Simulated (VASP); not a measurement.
# Al in VASP: single point with LDA

Aim: the single point of Al with LDA.

Program: VASP 6.6.1. These are calculated values, not measurements. Logs are shortened: lines on timing, memory, paths and dates and some standing lists are left out, and cuts for length are marked.

### Step 1. The cell of the first run

The cell holds a slab with vacuum, 12 atoms: a = 2.954 Å, b = 8.355 Å, c = 26.489 Å, α = 90.00°, β = 90.00°, γ = 90.00°.

### Step 2. Single point, LDA

INCAR reads:

```
PREC = Accurate ; ENCUT = 400
EDIFF = 1E-6 ; ISMEAR = 1
SIGMA = 0.1 ; LREAL = F
LASPH = T ; NELM = 120
ALGO = Normal ; ISIF = 2
LWAVE = F ; LCHARG = F
LDIPOL = T ; IDIPOL = 3
DIPOL = 0.5 0.5 0.657 ; GGA = CA
NBANDS = 30 ; GGA_COMPAT = F
NELMDL = -8
```

KPOINTS reads:

```
regular mesh
0
Gamma
  12 4 1
```

POSCAR reads:

```
Al
1.0
    2.9538694692      0.0000000000      0.0000000000
    0.0000000000      8.3548045690      0.0000000000
    0.0000000000      0.0000000000     26.4889588861
Al
12
Direct
    0.5000000000      0.5000000000      0.5453607173
    0.5000000000      0.8250816863      0.5445879779
    0.5000000000      0.1749183137      0.5445879779
    0.0000000000      0.6660023120      0.6194776315
    0.0000000000      0.0000000000      0.6180307216
    0.0000000000      0.3339976880      0.6194776315
    0.5000000000      0.8358854565      0.6939202048
    0.5000000000      0.1641145435      0.6939202048
    0.5000000000      0.5000000000      0.6937293347
    0.0000000000      0.0000000000      0.7699678238
    0.0000000000      0.3345818206      0.7680829595
    0.0000000000      0.6654181794      0.7680829595
```

Potentials or basis: VASP PAW LDA potentials, release 64 (Al).

Command:

```bash
$ cat potpaw_LDA.64/Al/POTCAR > POTCAR
$ mpirun -np 1 vasp_std > vasp.out
```

OUTCAR:

```text
PREC = Accurate
   ENCUT = 400
   EDIFF = 1E-6
   ISMEAR = 1
   LREAL = F
   LASPH = T
   NELM = 120
   ISIF = 2
   GGA = CA
   NELMDL = -8

 ion  position               nearest neighbor table
   1  0.500  0.500  0.545-   2 2.72   3 2.72   4 2.82   6 2.82   4 2.82   6 2.82
   2  0.500  0.825  0.545-   1 2.72   4 2.81   4 2.81   5 2.85   5 2.85   3 2.92
   3  0.500  0.175  0.545-   1 2.72   6 2.81   6 2.81   5 2.85   5 2.85   2 2.92
   4  0.000  0.666  0.619-   6 2.77   5 2.79   2 2.81   2 2.81   1 2.82   1 2.82   9 2.82   9 2.82
                             7 2.84   7 2.84
   5  0.000  0.000  0.618-   4 2.79   6 2.79   2 2.85   3 2.85   2 2.85   3 2.85   7 2.85   8 2.85
                             7 2.85   8 2.85
   6  0.000  0.334  0.619-   4 2.77   5 2.79   3 2.81   3 2.81   1 2.82   1 2.82   9 2.82   9 2.82
                             8 2.84   8 2.84
   7  0.500  0.836  0.694-   8 2.74   9 2.81  12 2.84  12 2.84   4 2.84   4 2.84   5 2.85   5 2.85
                            10 2.85  10 2.85
   8  0.500  0.164  0.694-   7 2.74   9 2.81  11 2.84  11 2.84   6 2.84   6 2.84   5 2.85   5 2.85
                            10 2.85  10 2.85
   9  0.500  0.500  0.694-   7 2.81   8 2.81  11 2.82  12 2.82  11 2.82  12 2.82   4 2.82   6 2.82
                             4 2.82   6 2.82
  10  0.000  0.000  0.770-  11 2.80  12 2.80   7 2.85   8 2.85   7 2.85   8 2.85
  11  0.000  0.335  0.768-  12 2.76  10 2.80   9 2.82   9 2.82   8 2.84   8 2.84
  12  0.000  0.665  0.768-  11 2.76  10 2.80   9 2.82   9 2.82   7 2.84   7 2.84

  LATTYP: Found a simple orthorhombic cell.
 ALAT       =     2.9538694692
 B/A-ratio  =     2.8284271381
 C/A-ratio  =     8.9675455068

  Lattice vectors:

 A1 = (   2.9538694692,   0.0000000000,   0.0000000000)
 A2 = (   0.0000000000,   8.3548045690,   0.0000000000)
 A3 = (   0.0000000000,   0.0000000000,  26.4889588861)

Analysis of symmetry for initial positions (statically):
=====================================================================
 Subroutine PRICEL returns:
 Original cell was already a primitive cell.

 Routine SETGRP: Setting up the symmetry group for a
 simple orthorhombic supercell.

 Subroutine GETGRP returns: Found  4 space group operations
 (whereof  4 operations were pure point group operations)
 out of a pool of  8 trial point group operations.

The static configuration has the point symmetry C_2v.

Analysis of symmetry for dynamics (positions and initial velocities):
=====================================================================
 Subroutine PRICEL returns:
 Original cell was already a primitive cell.

[... 145 lines left out ...]
  Fermi-wavevector in a.u.,A,eV,Ry     =   0.622842  1.177001  5.278144  0.387933
  Thomas-Fermi vector in A             =   1.682841
   LORBIT       =      0    0 simple, 1 ext, 2 COOP (PROOUT), +10 PAW based schemes
   GGA     = CA    functional components
   LHFCALC =     F    Hartree Fock is set to
   AEXX    =    0.0000 exact exchange contribution
   IVDW    =     0    specifies the selected vdW correction
   LEPSILON=     F    determine dielectric tensor
   LRPA    =     F    only Hartree local field effects (RPA)
 non-spin polarized calculation
 Methfessel and Paxton  Order N= 1 SIGMA  =   0.10
  energy-cutoff  :      400.00
  volume of cell :      653.72
 maximum number of plane-waves:     11930
 NGX is ok and might be reduce to    20

 dipolmoment           0.000000      0.000000      0.000026 electrons x Angstroem

 number of electron      35.9999999 magnetization

 dipolmoment           0.000000      0.000000     -0.000702 electrons x Angstroem

 Free energy of the ion-electron system (eV)
  ---------------------------------------------------
  ext. energy  EPLUGINS =         0.00000000
  ---------------------------------------------------
  free energy    TOTEN  =       -46.59496023 eV

  energy without entropy =      -46.59056058  energy(sigma->0) =      -46.59349368

 E-fermi :  -0.7218     XC(G=0):  -3.8896

 val. band max:       -0.7336533771   @ k =   0.5000   0.2500   0.0000
 cond. band min:      -0.7152891378   @ k =   0.5000   0.2500   0.0000
 fundamental gap:      0.0183642392
 Fermi energy:        -0.7217672615

 k-point     1 :       0.0000    0.0000    0.0000
  band No.  band energies     occupation
      1     -11.3903      2.00000
      2      -9.9902      2.00000
      3      -9.2963      2.00000
      4      -9.2945      2.00000
      5      -7.9367      2.00000
      6      -7.8900      2.00000
[... 682 lines left out ...]
     29       2.0263      0.00000
     30       2.0327      0.00000

------------------------ aborting loop because EDIFF is reached ----------------------------------------

 vacuum level on the upper side and lower side of the slab       (xc-potential included)        -0.118        -0.114

  FORCE on cell =-STRESS in cart. coord.  units (eV):
  Direction    XX          YY          ZZ          XY          YZ          ZX
  --------------------------------------------------------------------------------------
  -------------------------------------------------------------------------------------
  Total      -12.3368366     -1.1322640     -0.7073677      0.0000000      0.0000000      0.0000000
  in kB      -30.2358310     -2.7750180     -1.7336575      0.0000000      0.0000000      0.0000000
  external PRESSURE =     -11.5815021 kB  Pullay stress =       0.0000000 kB

 VOLUME and BASIS-vectors are now :
 -----------------------------------------------------------------------------
  energy-cutoff  :      400.00
  volume of cell :      653.72
      direct lattice vectors                 reciprocal lattice vectors
     2.953869469  0.000000000  0.000000000     0.338538995  0.000000000  0.000000000
     0.000000000  8.354804569  0.000000000     0.000000000  0.119691609  0.000000000
     0.000000000  0.000000000 26.488958886     0.000000000  0.000000000  0.037751578

 POSITION                                       TOTAL-FORCE (eV/Angst)
 -----------------------------------------------------------------------------------
      1.47693      4.17740     14.44604         0.000000      0.000000     -0.016167
      1.47693      6.89340     14.42557         0.000000      0.302255      0.005258
      1.47693      1.46141     14.42557         0.000000     -0.302255      0.005258
      0.00000      5.56432     16.40932        -0.000000      0.026809      0.116748
      0.00000      0.00000     16.37099         0.000000      0.000000      0.003137
      0.00000      2.79049     16.40932         0.000000     -0.026809      0.116748
      1.47693      6.98366     18.38122        -0.000000     -0.082514     -0.028364
      1.47693      1.37114     18.38122         0.000000      0.082514     -0.028364
      1.47693      4.17740     18.37617         0.000000      0.000000     -0.052605
      0.00000      0.00000     20.39565         0.000000      0.000000     -0.057778
      0.00000      2.79537     20.34572         0.000000     -0.079210     -0.031934
      0.00000      5.55944     20.34572         0.000000      0.079210     -0.031934
 -----------------------------------------------------------------------------------
    total drift:                               -0.000000     -0.000000      0.000008

  FREE ENERGIE OF THE ION-ELECTRON SYSTEM (eV)
  ---------------------------------------------------
  free  energy   TOTEN  =       -46.5949602303 eV

  energy  without entropy=      -46.5905605771  energy(sigma->0) =      -46.59349368

 vacuum level on the upper side and lower side of the slab         3.672         3.677
```

OSZICAR:

```text
N       E                     dE             d eps       ncg     rms          rms(c)
DAV:   1     0.110395484329E+03    0.11040E+03   -0.92364E+03  1260   0.673E+02
DAV:   2    -0.408752943047E+02   -0.15127E+03   -0.14338E+03  1710   0.136E+02
[... 22 lines left out ...]
DAV:  25    -0.465949496143E+02   -0.18844E-04   -0.81575E-07  1112   0.243E-03    0.162E-03
DAV:  26    -0.465949535987E+02   -0.39844E-05   -0.20948E-07   990   0.146E-03    0.172E-03
DAV:  27    -0.465949568738E+02   -0.32752E-05   -0.17196E-07   952   0.126E-03    0.171E-03
DAV:  28    -0.465949580690E+02   -0.11951E-05   -0.50539E-08  1000   0.691E-04    0.995E-05
DAV:  29    -0.465949593521E+02   -0.12832E-05   -0.26996E-08   952   0.551E-04    0.422E-04
DAV:  30    -0.465949602303E+02   -0.87815E-06   -0.16861E-08   948   0.421E-04
   1 F= -.46594960E+02 E0= -.46593494E+02  d E =-.439965E-02
```

stdout:

```text
POSCAR found type information on POSCAR Al
 POSCAR found :  1 types and      12 ions
 scaLAPACK will be used
 LDA part: xc-table for (Slater(with rela. corr.)+CA(PZ))
 , standard interpolation
 POSCAR, INCAR and KPOINTS ok, starting setup
 FFT: planning ... GRIDC
 FFT: planning ... GRID_SOFT
 FFT: planning ... GRID
 WAVECAR not read
 entering main loop
```

Run time: 11 min. Hardware: 1 thread of Intel Xeon 8481C, shared host; peak memory 0.45 GiB.

What came out:

```yaml
Free_energy: -46.5950 eV
Largest_force: 0.302 eV/Å
Band_gap_on_the_k_mesh: zero (bands 18 and 19 overlap by 1.46 eV)
```

Forces in eV/Å, atoms in the order of the input:
```
Al   0.000  0.000 -0.016
Al   0.000  0.302  0.005
Al   0.000 -0.302  0.005
Al   0.000  0.027  0.117
Al   0.000  0.000  0.003
Al   0.000 -0.027  0.117
Al   0.000 -0.083 -0.028
Al   0.000  0.083 -0.028
Al   0.000  0.000 -0.053
Al   0.000  0.000 -0.058
Al   0.000 -0.079 -0.032
Al   0.000  0.079 -0.032
```
